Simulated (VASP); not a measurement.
# Ba3As2 (R3m) in VASP: single point with PBE

Aim: the single point of Ba3As2 with PBE.

Everything below comes from runs of VASP 6.6.1. Logs are shortened: lines on timing, memory, paths and dates and some standing lists are left out, and cuts for length are marked.

## 1. The cell of the first run

The structure is trigonal, space group R3m (No. 160). The conventional cell has a = 8.526 Å, b = 8.526 Å, c = 11.648 Å, α = 90.00°, β = 90.00°, γ = 120.00°. Within 4.1 Å of Ba (site symmetry m) lie 3 As at 3.08 to 3.28 Å and 2 Ba at 3.94 Å. As (site symmetry 3m) has 6 Ba at 3.08 to 3.24 Å within 4.1 Å. As (site symmetry 3m) has 3 Ba at 3.28 Å within 4.3 Å.

The cell was generated, and may not be a known phase.

## 2. Single point, PBE

The input, INCAR:

```
SYSTEM = Ba3As2
  PREC = Accurate
  ENCUT = 500
  EDIFF = 1E-6
  ISMEAR = 0
  SIGMA = 0.2
  LREAL = .False.
  LASPH = .True.
  NELM = 120
  ALGO = Normal
  ISIF = 2
  LWAVE = .False.
  LCHARG = .False.
  GGA = PE
  NBANDS = 28
  GGA_COMPAT = .False.
```

The input, KPOINTS:

```
Automatic mesh
0
Gamma
  3 3 3
  0 0 0
```

The input, POSCAR:

```
Ba3As2
1.0
    4.2627568526      2.4611038149      3.8825731762
   -4.2627568526      2.4611038149      3.8825731762
    0.0000000000     -4.9222076341      3.8825731734
Ba As
3 2
Direct
   -0.0664058068      0.4712325400     -0.0664058068
   -0.0664058068     -0.0664058068      0.4712325400
    0.4712325400     -0.0664058068     -0.0664058068
    0.9769282751      0.9769282751      0.9769282751
    0.5763613586      0.5763613586      0.5763613586
```

Potentials or basis: VASP PAW PBE potentials, release 64 (Ba_sv, As).

Run with:

```console
> cat potpaw_PBE.64/Ba_sv/POTCAR potpaw_PBE.64/As/POTCAR > POTCAR
> mpirun -np 1 vasp_std > vasp.out
```

OUTCAR:

```text
SYSTEM = Ba3As2
   PREC = Accurate
   ENCUT = 500
   EDIFF = 1E-6
   ISMEAR = 0
   LREAL = .False.
   LASPH = .True.
   NELM = 120
   ISIF = 2
   GGA = PE

 ion  position               nearest neighbor table
   1  0.934  0.471  0.934-   4 3.08   4 3.24   5 3.28   2 3.94   3 3.94   2 4.58   3 4.58   2 4.61
                             2 4.61   3 4.61   3 4.61
   2  0.934  0.934  0.471-   4 3.08   4 3.24   5 3.28   1 3.94   3 3.94   1 4.58   3 4.58   1 4.61
                             3 4.61   3 4.61   1 4.61
   3  0.471  0.934  0.934-   4 3.08   4 3.24   5 3.28   2 3.94   1 3.94   2 4.58   1 4.58   2 4.61
                             2 4.61   1 4.61   1 4.61
   4  0.977  0.977  0.977-   2 3.08   1 3.08   3 3.08   2 3.24   1 3.24   3 3.24
   5  0.576  0.576  0.576-   1 3.28   3 3.28   2 3.28

  LATTYP: Found a trigonal (rhomboedric) cell.
 ALAT       =     6.2691707937
 COS(alpha) =     0.0753211701

  Lattice vectors:

 A1 = (   4.2627568526,   2.4611038149,   3.8825731762)
 A2 = (  -4.2627568526,   2.4611038149,   3.8825731762)
 A3 = (   0.0000000000,  -4.9222076341,   3.8825731734)

Analysis of symmetry for initial positions (statically):
=====================================================================
 Subroutine PRICEL returns:
 Original cell was already a primitive cell.

 Routine SETGRP: Setting up the symmetry group for a
 trigonal (rhombohedral) supercell.

 Subroutine GETGRP returns: Found  6 space group operations
 (whereof  6 operations were pure point group operations)
 out of a pool of 12 trial point group operations.

The static configuration has the point symmetry C_3v.

Analysis of symmetry for dynamics (positions and initial velocities):
=====================================================================
 Subroutine PRICEL returns:
 Original cell was already a primitive cell.

 Routine SETGRP: Setting up the symmetry group for a
 trigonal (rhombohedral) supercell.

 Subroutine GETGRP returns: Found  6 space group operations
 (whereof  6 operations were pure point group operations)
 out of a pool of 12 trial point group operations.

The dynamic configuration has the point symmetry C_3v.

 Subroutine INISYM returns: Found  6 space group operations
 (whereof  6 operations are pure point group operations),
 and found     1 'primitive' translations

----------------------------------------------------------------------------------------

                                     Primitive cell

  volume of cell :     244.3945

  direct lattice vectors                    reciprocal lattice vectors
     4.262756853  2.461103815  3.882573176     0.117294985  0.067720291  0.085853716
    -4.262756853  2.461103815  3.882573176    -0.117294985  0.067720291  0.085853716
     0.000000000 -4.922207634  3.882573173     0.000000000 -0.135440582  0.085853716

  length of vectors
     6.269170794  6.269170794  6.269170794     0.160359009  0.160359009  0.160359009

  position of ions in fractional coordinates (direct lattice)
     0.933594193  0.471232540  0.933594193
     0.933594193  0.933594193  0.471232540
     0.471232540  0.933594193  0.933594193
     0.976928275  0.976928275  0.976928275
     0.576361359  0.576361359  0.576361359

  ion indices of the primitive-cell ions
   primitive index   ion index
                 1           1
                 2           2
                 3           3
                 4           4
                 5           5

----------------------------------------------------------------------------------------

 KPOINTS: Automatic mesh

Automatic generation of k-mesh.
 Grid dimensions read from file:
 generate k-points for:    3    3    3

 Generating k-lattice:

  Cartesian coordinates                     Fractional coordinates (reciprocal lattice)
     0.039098328  0.022573430  0.028617905     0.333333333  0.000000000 -0.000000000
    -0.039098328  0.022573430  0.028617905     0.000000000  0.333333333 -0.000000000
     0.000000000 -0.045146861  0.028617905    -0.000000000 -0.000000000  0.333333333

  Length of vectors
     0.053453003  0.053453003  0.053453003

  Shift w.r.t. Gamma in fractional coordinates (k-lattice)
     0.000000000  0.000000000  0.000000000

 Subroutine IBZKPT returns following result:
 ===========================================

 Found      6 irreducible k-points:

 Following reciprocal coordinates:
            Coordinates               Weight
  0.000000  0.000000  0.000000      1.000000
  0.333333 -0.000000  0.000000      6.000000
  0.333333  0.333333  0.000000      6.000000
 -0.333333  0.333333  0.000000      6.000000
  0.333333  0.333333  0.333333      2.000000
 -0.333333  0.333333  0.333333      6.000000
   k-points           NKPTS =      6   k-points in BZ     NKDIM =      6   number of bands    NBANDS=     28
   number of dos      NEDOS =    301   number of ions     NIONS =      5
   total plane-waves  NPLWV = 110592
   dimension x,y,z NGX =    48 NGY =   48 NGZ =   48
   dimension x,y,z NGXF=    96 NGYF=   96 NGZF=   96
   ions per type =               3   2
   NGX,Y,Z   is equivalent  to a cutoff of  12.73, 12.73, 12.73 a.u.
   NGXF,Y,Z  is equivalent  to a cutoff of  25.46, 25.46, 25.46 a.u.
 SYSTEM =  Ba3As2
   PREC   = accura    normal or accurate (medium, high low for compatibility)
   ISTART =      0    job   : 0-new  1-cont  2-samecut
   ICHARG =      2    charge: 1-file 2-atom 10-const
   ISPIN  =      1    spin polarized calculation?
   LNONCOLLINEAR =      F non collinear calculations
   LSORBIT =      F    spin-orbit coupling
   LASPH  =      T    aspherical Exc in radial PAW
   ENCUT  =  500.0 eV  36.75 Ry    6.06 a.u.  11.43 11.43 11.43*2*pi/ulx,y,z
   NELM   =    120;   NELMIN=  2; NELMDL= -5     # of ELM steps
   EDIFF  = 0.1E-05   stopping-criterion for ELM
   LREAL  =      F    real-space projection
   EDIFFG = 0.1E-04   stopping-criterion for IOM
   NSW    =      0    number of steps for IOM
   IBRION =     -1    ionic relax: 0-MD 1-quasi-New 2-CG
   NFREE  =      0    steps in history (QN), initial steepest desc. (CG)
   ISIF   =      2    stress and relaxation
   ISYM   =      2    0-nonsym 1-usesym 2-fastsym
   POTIM  = 0.5000    time-step for ionic-motion
   TEBEG  =    0.0;   TEEND  =   0.0 temperature during run
   PSTRESS=    0.0 pullay stress
   NELECT =      40.0000    total number of electrons
   NUPDOWN=      -1.0000    fix difference up-down
   EMIN   =  10.00;   EMAX   =-10.00  energy-range for DOS
   EFERMI =   0.00;   METHOD = LEGACY
   ISMEAR =     0;   SIGMA  =   0.20  broadening in eV -4-tet -1-fermi 0-gaus
   EFERMI_NEDOS =   21; number of points for ismear=-14 and -15
   IALGO  =     38    algorithm
   IMIX   =      4    mixing-type and parameters
     AMIX     =   0.40;   BMIX     =  1.00
     AMIX_MAG =   1.60;   BMIX_MAG =  1.00
  volume/ion in A,a.u.               =      48.88       329.85
  Fermi-wavevector in a.u.,A,eV,Ry     =   0.895497  1.692245 10.910726  0.801916
  Thomas-Fermi vector in A             =   2.017837
   LORBIT       =      0    0 simple, 1 ext, 2 COOP (PROOUT), +10 PAW based schemes
   GGA     = PE    functional components
   LHFCALC =     F    Hartree Fock is set to
   AEXX    =    0.0000 exact exchange contribution
   IVDW    =     0    specifies the selected vdW correction
   LEPSILON=     F    determine dielectric tensor
   LRPA    =     F    only Hartree local field effects (RPA)
 non-spin polarized calculation
 Gauss-broadening in eV      SIGMA  =   0.20
  energy-cutoff  :      500.00
  volume of cell :      244.39
 maximum number of plane-waves:      6208
 NGX is ok and might be reduce to    48
   NGX = 23   NGY = 23   NGZ = 23

 number of electron      39.9999998 magnetization

 Free energy of the ion-electron system (eV)
  ---------------------------------------------------
  ext. energy  EPLUGINS =         0.00000000
  ---------------------------------------------------
  free energy    TOTEN  =       -18.88097768 eV

  energy without entropy =      -18.87935153  energy(sigma->0) =      -18.88016460

 E-fermi :   1.2545     XC(G=0):  -7.3470

 val. band max:        0.9341320788   @ k =   0.0000   0.0000   0.0000
 cond. band min:       1.5184570300   @ k =   0.0000   0.0000   0.0000
 fundamental gap:      0.5843249512
 Fermi energy:         1.2544523129

 k-point     1 :       0.0000    0.0000    0.0000
  band No.  band energies     occupation
      1     -26.8511      2.00000
      2     -26.7789      2.00000
      3     -26.7789      2.00000
      4     -12.4717      2.00000
      5     -12.2883      2.00000
      6     -12.2883      2.00000
[... 20 lines left out ...]
     27       4.7615      0.00000
     28       5.0107      0.00000

 k-point     2 :       0.3333   -0.0000    0.0000
  band No.  band energies     occupation
      1     -26.8411      2.00000
      2     -26.7888      2.00000
      3     -26.7789      2.00000
      4     -12.4063      2.00000
      5     -12.2720      2.00000
      6     -12.2424      2.00000
[... 20 lines left out ...]
     27       4.2711      0.00000
     28       4.6696      0.00000

 k-point     3 :       0.3333    0.3333    0.0000
  band No.  band energies     occupation
      1     -26.8355      2.00000
      2     -26.7866      2.00000
      3     -26.7864      2.00000
      4     -12.4916      2.00000
      5     -12.2669      2.00000
      6     -12.2185      2.00000
[... 20 lines left out ...]
     27       4.3246      0.00000
     28       4.4978      0.00000

 k-point     4 :      -0.3333    0.3333    0.0000
  band No.  band energies     occupation
      1     -26.8324      2.00000
      2     -26.7928      2.00000
      3     -26.7833      2.00000
      4     -12.4185      2.00000
      5     -12.2906      2.00000
      6     -12.2506      2.00000
[... 20 lines left out ...]
     27       3.9302      0.00000
     28       4.4217      0.00000

 k-point     5 :       0.3333    0.3333    0.3333
  band No.  band energies     occupation
      1     -26.8350      2.00000
      2     -26.7865      2.00000
      3     -26.7865      2.00000
      4     -12.6689      2.00000
      5     -12.2791      2.00000
      6     -12.2791      2.00000
[... 20 lines left out ...]
     27       4.5371      0.00000
     28       4.5651      0.00000

 k-point     6 :      -0.3333    0.3333    0.3333
  band No.  band energies     occupation
      1     -26.8295      2.00000
      2     -26.7921      2.00000
      3     -26.7865      2.00000
      4     -12.6063      2.00000
      5     -12.2978      2.00000
      6     -12.2466      2.00000
[... 20 lines left out ...]
     27       4.0797      0.00000
     28       4.1608      0.00000

------------------------ aborting loop because EDIFF is reached ----------------------------------------

  FORCE on cell =-STRESS in cart. coord.  units (eV):
  Direction    XX          YY          ZZ          XY          YZ          ZX
  --------------------------------------------------------------------------------------
  -------------------------------------------------------------------------------------
  Total        1.1245433      1.1245433      0.6759904      0.0000000      0.0000000      0.0000000
  in kB        7.3721702      7.3721702      4.4315911      0.0000000      0.0000000      0.0000000
  external PRESSURE =       6.3919772 kB  Pullay stress =       0.0000000 kB

 VOLUME and BASIS-vectors are now :
 -----------------------------------------------------------------------------
  energy-cutoff  :      500.00
  volume of cell :      244.39
      direct lattice vectors                 reciprocal lattice vectors
     4.262756853  2.461103815  3.882573176     0.117294985  0.067720291  0.085853716
    -4.262756853  2.461103815  3.882573176    -0.117294985  0.067720291  0.085853716
     0.000000000 -4.922207634  3.882573173     0.000000000 -0.135440582  0.085853716

 POSITION                                       TOTAL-FORCE (eV/Angst)
 -----------------------------------------------------------------------------------
      1.97094     -1.13792      9.07909         0.022904     -0.013224      0.025356
      0.00000      2.27584      9.07909         0.000000      0.026447      0.025356
     -1.97094     -1.13792      9.07909        -0.022904     -0.013224      0.025356
      0.00000     -0.00000     11.37899         0.000000      0.000000     -0.004770
      0.00000     -0.00000      6.71330         0.000000      0.000000     -0.071296
 -----------------------------------------------------------------------------------
    total drift:                                0.000000     -0.000000     -0.000473

  FREE ENERGIE OF THE ION-ELECTRON SYSTEM (eV)
  ---------------------------------------------------
  free  energy   TOTEN  =       -18.8809776806 eV

  energy  without entropy=      -18.8793515274  energy(sigma->0) =      -18.88016460
```

Wall time 48 s (1 thread of Intel Xeon 8481C, shared host); peak memory 0.32 GiB.

What came out:

```
Free energy            : -18.8810 eV
Pressure               : 0.6 GPa
Largest force          : 0.071 eV/Å
Band gap on the k mesh : 0.58 eV
```

Forces in eV/Å, atoms in the order of the input:
```
Ba   0.023 -0.013  0.025
Ba   0.000  0.026  0.025
Ba  -0.023 -0.013  0.025
As   0.000  0.000 -0.005
As   0.000  0.000 -0.071
```

Caveat: semilocal functionals underestimate gaps, and a narrow one can read as zero; spin-orbit coupling is left out, which moves the levels of the heavy elements.
